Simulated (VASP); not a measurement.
# Ge (P2/m) in VASP: single point with LDA

Aim: the single point of Ge with LDA.

Program: VASP 6.6.1. These are calculated values, not measurements. Logs are shortened: lines on timing, memory, paths and dates and some standing lists are left out, and cuts for length are marked.

### Step 1. The cell of the first run

The structure is monoclinic, space group P2/m (No. 10). Conventional cell: a = 6.929 Å, b = 4.001 Å, c = 6.929 Å, α = 90.00°, β = 109.47°, γ = 90.00°. Ge (site symmetry m) has 4 Ge at 2.50 to 2.92 Å within 3.3 Å. Ge (site symmetry m) has 4 Ge at 2.45 to 2.50 Å within 3.2 Å. Within 3.3 Å of Ge (site symmetry m) lie 4 Ge at 2.49 to 3.00 Å. Within 3.8 Å of Ge (site symmetry 2/m) lie 6 Ge at 2.92 to 3.00 Å.

### Step 2. Single point, LDA

INCAR reads:

```
PREC = Accurate
ENCUT = 520
EDIFF = 1E-6
ISMEAR = -1
SIGMA = 0.05
LREAL = False
LASPH = True
NELM = 80
ALGO = Normal
ISIF = 2
LWAVE = False
LCHARG = False
NBANDS = 58
```

KPOINTS reads:

```
regular mesh
0
Gamma
  4 4 4
```

POSCAR reads:

```
Ge
1.0
    0.0000000000      5.6578200000      5.6578200000
    5.6578200000      0.0000000000      5.6578200000
    2.8289100000      2.8289100000      0.0000000000
Ge
7
Direct
    0.1004489362      0.1084451255      0.2911057616
   -0.0002685663      0.4901369255      0.0101316408
    0.1162519310      0.6356885691      0.2480596767
    0.5245509755      0.0165547861     -0.0411059383
    0.8125000442      0.0625002209      0.1249997349
    0.5087481574      0.4893113425      0.0019405001
    0.6252685663      0.6348630745      0.2398683592
```

Potentials or basis: VASP PAW LDA potentials, release 64 (Ge_d).

Launch:

```bash
> cat potpaw_LDA.64/Ge_d/POTCAR > POTCAR
> mpirun -np 1 vasp_std > vasp.out
```

OUTCAR:

```text
PREC = Accurate
   ENCUT = 520
   EDIFF = 1E-6
   ISMEAR = -1
   LREAL = False
   LASPH = True
   NELM = 80
   ISIF = 2

 ion  position               nearest neighbor table
   1  0.100  0.108  0.291-   2 2.50   4 2.79   5 2.92   5 2.92
   2  1.000  0.490  0.010-   7 2.45   3 2.49   3 2.49   1 2.50
   3  0.116  0.636  0.248-   2 2.49   2 2.49   6 2.57
   4  0.525  0.017  0.959-   7 2.50   1 2.79   5 2.92   5 2.92
   5  0.813  0.063  0.125-   1 2.92   1 2.92   4 2.92   4 2.92
   6  0.509  0.489  0.002-   7 2.49   7 2.49   3 2.57
   7  0.625  0.635  0.240-   2 2.45   6 2.49   6 2.49   4 2.50

  LATTYP: Found a base centered orthorhombic cell.
 ALAT       =     8.0013657775
 B/A-ratio  =     1.4142135624
 C/A-ratio  =     0.5000000000

  Lattice vectors:

 A1 = (  -2.8289100000,   2.8289100000,  -5.6578200000)
 A2 = (  -2.8289100000,   2.8289100000,   5.6578200000)
 A3 = (   2.8289100000,   2.8289100000,   0.0000000000)

Analysis of symmetry for initial positions (statically):
=====================================================================
 Subroutine PRICEL returns:
 Original cell was already a primitive cell.

 Routine SETGRP: Setting up the symmetry group for a
 base centered orthorhombic supercell.

 Subroutine GETGRP returns: Found  4 space group operations
 (whereof  2 operations were pure point group operations)
 out of a pool of  8 trial point group operations.

The static configuration has the point symmetry C_1h.
 The point group associated with its full space group is C_2h.

Analysis of symmetry for dynamics (positions and initial velocities):
=====================================================================
 Subroutine PRICEL returns:
 Original cell was already a primitive cell.

 Routine SETGRP: Setting up the symmetry group for a
 base centered orthorhombic supercell.

 Subroutine GETGRP returns: Found  4 space group operations
 (whereof  2 operations were pure point group operations)
 out of a pool of  8 trial point group operations.

The dynamic configuration has the point symmetry C_1h.
 The point group associated with its full space group is C_2h.

 Subroutine INISYM returns: Found  4 space group operations
 (whereof  2 operations are pure point group operations),
 and found     1 'primitive' translations

----------------------------------------------------------------------------------------

                                     Primitive cell

  volume of cell :     181.1121

  direct lattice vectors                    reciprocal lattice vectors
     0.000000000  5.657820000  5.657820000    -0.088373260  0.088373260  0.088373260
     5.657820000  0.000000000  5.657820000     0.088373260 -0.088373260  0.088373260
     2.828910000  2.828910000  0.000000000     0.176746521  0.176746521 -0.176746521

  length of vectors
     8.001365777  8.001365777  4.000682889     0.153066977  0.153066977  0.306133954

  position of ions in fractional coordinates (direct lattice)
     0.100448936  0.108445125  0.291105762
     0.999731434  0.490136926  0.010131641
     0.116251931  0.635688569  0.248059677
     0.524550975  0.016554786  0.958894062
     0.812500044  0.062500221  0.124999735
     0.508748157  0.489311343  0.001940500
     0.625268566  0.634863074  0.239868359

  ion indices of the primitive-cell ions
   primitive index   ion index
                 1           1
                 2           2
                 3           3
                 4           4
                 5           5
                 6           6
                 7           7

----------------------------------------------------------------------------------------

 KPOINTS: regular mesh

Automatic generation of k-mesh.
 Grid dimensions read from file:
 generate k-points for:    4    4    4

 Generating k-lattice:

  Cartesian coordinates                     Fractional coordinates (reciprocal lattice)
    -0.022093315  0.022093315  0.022093315     0.250000000  0.000000000  0.000000000
     0.022093315 -0.022093315  0.022093315     0.000000000  0.250000000  0.000000000
     0.044186630  0.044186630 -0.044186630     0.000000000  0.000000000  0.250000000

  Length of vectors
     0.038266744  0.038266744  0.076533488

  Shift w.r.t. Gamma in fractional coordinates (k-lattice)
     0.000000000  0.000000000  0.000000000

 Subroutine IBZKPT returns following result:
 ===========================================

 Found     30 irreducible k-points:

 Following reciprocal coordinates:
            Coordinates               Weight
  0.000000  0.000000  0.000000      1.000000
  0.250000  0.000000  0.000000      2.000000
  0.000000 -0.250000  0.000000      2.000000
  0.500000  0.000000  0.000000      1.000000
  0.000000  0.500000  0.000000      1.000000
  0.250000  0.250000  0.000000      2.000000
[... 16 lines left out ...]
  0.000000 -0.250000  0.500000      2.000000
  0.500000  0.000000  0.500000      1.000000
 [... further k-points ...]
   k-points           NKPTS =     30   k-points in BZ     NKDIM =     30   number of bands    NBANDS=     58
   number of dos      NEDOS =    301   number of ions     NIONS =      7
   total plane-waves  NPLWV = 108000
   dimension x,y,z NGX =    60 NGY =   60 NGZ =   30
   dimension x,y,z NGXF=   120 NGYF=  120 NGZF=   60
   ions per type =               7
   NGX,Y,Z   is equivalent  to a cutoff of  12.47, 12.47, 12.47 a.u.
   NGXF,Y,Z  is equivalent  to a cutoff of  24.93, 24.93, 24.93 a.u.
 SYSTEM =  unknown system
   PREC   = accura    normal or accurate (medium, high low for compatibility)
   ISTART =      0    job   : 0-new  1-cont  2-samecut
   ICHARG =      2    charge: 1-file 2-atom 10-const
   ISPIN  =      1    spin polarized calculation?
   LNONCOLLINEAR =      F non collinear calculations
   LSORBIT =      F    spin-orbit coupling
   LASPH  =      T    aspherical Exc in radial PAW
   ENCUT  =  520.0 eV  38.22 Ry    6.18 a.u.  14.88 14.88  7.44*2*pi/ulx,y,z
   NELM   =     80;   NELMIN=  2; NELMDL= -5     # of ELM steps
   EDIFF  = 0.1E-05   stopping-criterion for ELM
   LREAL  =      F    real-space projection
   EDIFFG = 0.1E-04   stopping-criterion for IOM
   NSW    =      0    number of steps for IOM
   IBRION =     -1    ionic relax: 0-MD 1-quasi-New 2-CG
   NFREE  =      0    steps in history (QN), initial steepest desc. (CG)
   ISIF   =      2    stress and relaxation
   ISYM   =      2    0-nonsym 1-usesym 2-fastsym
   POTIM  = 0.5000    time-step for ionic-motion
   TEBEG  =    0.0;   TEEND  =   0.0 temperature during run
   PSTRESS=    0.0 pullay stress
   NELECT =      98.0000    total number of electrons
   NUPDOWN=      -1.0000    fix difference up-down
   EMIN   =  10.00;   EMAX   =-10.00  energy-range for DOS
   EFERMI =   0.00;   METHOD = LEGACY
   ISMEAR =    -1;   SIGMA  =   0.05  broadening in eV -4-tet -1-fermi 0-gaus
   EFERMI_NEDOS =   21; number of points for ismear=-14 and -15
   IALGO  =     38    algorithm
   IMIX   =      4    mixing-type and parameters
     AMIX     =   0.40;   BMIX     =  1.00
     AMIX_MAG =   1.60;   BMIX_MAG =  1.00
  volume/ion in A,a.u.               =      25.87       174.60
  Fermi-wavevector in a.u.,A,eV,Ry     =   1.334037  2.520964 24.213656  1.779654
  Thomas-Fermi vector in A             =   2.462849
   LORBIT       =      0    0 simple, 1 ext, 2 COOP (PROOUT), +10 PAW based schemes
   GGA     = CA    functional components
   LHFCALC =     F    Hartree Fock is set to
   AEXX    =    0.0000 exact exchange contribution
   IVDW    =     0    specifies the selected vdW correction
   LEPSILON=     F    determine dielectric tensor
   LRPA    =     F    only Hartree local field effects (RPA)
 non-spin polarized calculation
  energy-cutoff  :      520.00
  volume of cell :      181.11
 maximum number of plane-waves:      4920
   NGX = 29   NGY = 29   NGZ = 15

 number of electron      98.0000004 magnetization

 Free energy of the ion-electron system (eV)
  ---------------------------------------------------
  ext. energy  EPLUGINS =         0.00000000
  ---------------------------------------------------
  free energy    TOTEN  =       -33.47198901 eV

  energy without entropy =      -33.44383573  energy(sigma->0) =      -33.45791237

 E-fermi :   3.0546     XC(G=0):  -9.7855

 val. band max:        3.0405727650   @ k =  -0.2500   0.5000   0.0000
 cond. band min:       3.0748962724   @ k =  -0.2500   0.5000   0.0000
 fundamental gap:      0.0343235073
 Fermi energy:         3.0545938763

 k-point     1 :       0.0000    0.0000    0.0000
  band No.  band energies     occupation
      1     -21.5162      2.00000
      2     -21.5120      2.00000
      3     -21.5033      2.00000
      4     -21.4767      2.00000
      5     -21.4698      2.00000
      6     -21.4178      2.00000
[... 50 lines left out ...]
     57       6.6407      0.00000
     58       6.8679      0.00000

 k-point     2 :       0.2500    0.0000    0.0000
  band No.  band energies     occupation
      1     -21.5157      2.00000
      2     -21.5144      2.00000
      3     -21.5033      2.00000
      4     -21.4756      2.00000
      5     -21.4697      2.00000
      6     -21.4247      2.00000
[... 50 lines left out ...]
     57       7.1456      0.00000
     58       7.1792      0.00000

 k-point     3 :       0.0000   -0.2500    0.0000
  band No.  band energies     occupation
      1     -21.5162      2.00000
      2     -21.5120      2.00000
      3     -21.5033      2.00000
      4     -21.4765      2.00000
      5     -21.4698      2.00000
      6     -21.4178      2.00000
[... 1216 lines left out ...]
      3     -21.4966      2.00000
      4     -21.4708      2.00000
      5     -21.4683      2.00000
      6     -21.4251      2.00000
[... 50 lines left out ...]
     57       6.7940      0.00000
     58       7.4597      0.00000

 k-point    24 :       0.5000    0.0000    0.5000
  band No.  band energies     occupation
      1     -21.5144      2.00000
      2     -21.5050      2.00000
      3     -21.4961      2.00000
      4     -21.4709      2.00000
      5     -21.4694      2.00000
      6     -21.4259      2.00000
[... 50 lines left out ...]
     57       7.7727      0.00000
     58       8.0577      0.00000

 [... further k-points ...]

------------------------ aborting loop because EDIFF is reached ----------------------------------------

  FORCE on cell =-STRESS in cart. coord.  units (eV):
  Direction    XX          YY          ZZ          XY          YZ          ZX
  --------------------------------------------------------------------------------------
  -------------------------------------------------------------------------------------
  Total       -7.9174024     -7.9174024     -7.7933290      0.7147036     -1.2409533      1.2409533
  in kB      -70.0399654    -70.0399654    -68.9423706      6.3225045    -10.9778840     10.9778840
  external PRESSURE =     -69.6741005 kB  Pullay stress =       0.0000000 kB

 VOLUME and BASIS-vectors are now :
 -----------------------------------------------------------------------------
  energy-cutoff  :      520.00
  volume of cell :      181.11
      direct lattice vectors                 reciprocal lattice vectors
     0.000000000  5.657820000  5.657820000    -0.088373260  0.088373260  0.088373260
     5.657820000  0.000000000  5.657820000     0.088373260 -0.088373260  0.088373260
     2.828910000  2.828910000  0.000000000     0.176746521  0.176746521 -0.176746521

 POSITION                                       TOTAL-FORCE (eV/Angst)
 -----------------------------------------------------------------------------------
      1.43708      1.39183      1.18189         0.019038     -0.019038     -0.045713
      2.80177      5.68496      8.42941         0.003746     -0.003746     -0.020047
      4.29835      1.35947      4.25434        -0.002621      0.002621      0.027993
      2.80629      5.68044      3.06148        -0.019038      0.019038      0.045713
      0.70723      4.95059      4.95059         0.000000     -0.000000      0.000000
      2.77392      2.88390      5.64684         0.002621     -0.002621     -0.027993
      4.27051      4.21622      7.12960        -0.003746      0.003746      0.020047
 -----------------------------------------------------------------------------------
    total drift:                                0.002556     -0.001698      0.005785

  FREE ENERGIE OF THE ION-ELECTRON SYSTEM (eV)
  ---------------------------------------------------
  free  energy   TOTEN  =       -33.4719890107 eV

  energy  without entropy=      -33.4438357280  energy(sigma->0) =      -33.45791237
```

Run time: 4.6 min. Hardware: 1 thread of Intel Xeon Platinum 8259CL at 2.50GHz (Skylake/Cascade Lake), shared host; peak memory 0.37 GiB.

What came out:

```
Free energy            : -33.4720 eV
Pressure               : -7.0 GPa
Largest force          : 0.053 eV/Å
Band gap on the k mesh : zero (bands 49 and 50 overlap by 1.51 eV)
```

Forces in eV/Å, atoms in the order of the input:
```
Ge   0.019 -0.019 -0.046
Ge   0.004 -0.004 -0.020
Ge  -0.003  0.003  0.028
Ge  -0.019  0.019  0.046
Ge   0.000  0.000  0.000
Ge   0.003 -0.003 -0.028
Ge  -0.004  0.004  0.020
```

Levels at points of the mesh, in eV from the Fermi level:
| k point | band 47 | band 48 | band 49 | band 50 | band 51 | band 52 |
| --- | --- | --- | --- | --- | --- | --- |
| (0.00, 0.00, 0.00) | 0.21 | 0.40 | 0.49 | 0.90 | 1.17 | 1.36 |
| (0.50, 0.00, 0.00) | -0.84 | 0.68 | 0.73 | 0.83 | 1.54 | 1.89 |
| (0.00, 0.50, 0.00) | -0.17 | 0.09 | 0.13 | 0.92 | 1.59 | 1.60 |
| (0.50, 0.50, 0.00) | -0.75 | -0.74 | 0.21 | 0.48 | 1.40 | 1.54 |
| (0.00, 0.00, 0.50) | -0.96 | -0.20 | -0.03 | 0.20 | 0.67 | 0.95 |
| (0.50, 0.00, 0.50) | -1.43 | -1.43 | -0.86 | -0.48 | 0.48 | 2.14 |
| (0.00, 0.50, 0.50) | -1.58 | -1.47 | -1.20 | -0.31 | 0.58 | 1.34 |
| (0.50, 0.50, 0.50) | -2.15 | -2.08 | -0.88 | -0.33 | 1.33 | 2.10 |

Caveat: the k points lie up to 0.39 Å⁻¹ apart, too coarse for converged energies and pressures of a metal.

The gap in the log of VASP goes by the Fermi energy; the results here count the filled bands.